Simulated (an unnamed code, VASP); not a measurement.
BP: VASP beside the unnamed code

```xyz
2
Lattice="0.0112 2.2510 2.2510 2.2510 0.0112 2.2510 2.2510 2.2510 0.0112" Properties=species:S:1:pos:R:3 pbc="T T T"
B    -0.0010   -0.0010   -0.0010
P     3.3859    3.3859    3.3859
```

Change from the starting cell: equal xy, yz and zx engineering shears of +0.5 %.

Alike in both runs: functional LDA; k mesh 8 × 8 × 8; no spin polarisation.

The unnamed code relaxed the structure, and its values are those at the end. VASP's run is a single point on that final structure, the one shown.

```csv
,VASP,unnamed code
version,VASP 6.6.1,unnamed code
potentials or method,"VASP PAW LDA potentials, release 64 (B, P), cutoff 500 eV","all-electron LAPW, scalar-relativistic"
occupations,"gaussian, width 0.01 eV",fixed
```

The unnamed code gave:

```
gap on the k mesh at the Fermi level (eV) : 1.16
pressure (GPa)                            : 0.0
```

**Question.** What did VASP give for the same quantities?

**Answer.** gap on the k mesh at the Fermi level (eV): 1.16; pressure (GPa): -0.1.

LDA's correlation is that of Perdew and Zunger in VASP and of Perdew and Wang (1992) in the unnamed code. The unnamed code ran all-electron here, and VASP with PAW potentials.

Run times:

- unnamed code: 28 s of wall time on 1 thread of an Arm Neoverse V1, started by `dft run input.yaml --threads 1 --pin off --max-ram 3072MiB --backend cpu --events-out ev --progress --plain --runs-dir out`.

Each time is that of a single run on a host shared with other jobs, which can slow it. The unnamed code's time covers its whole relaxation, of 3 steps. The unnamed code was a development build.
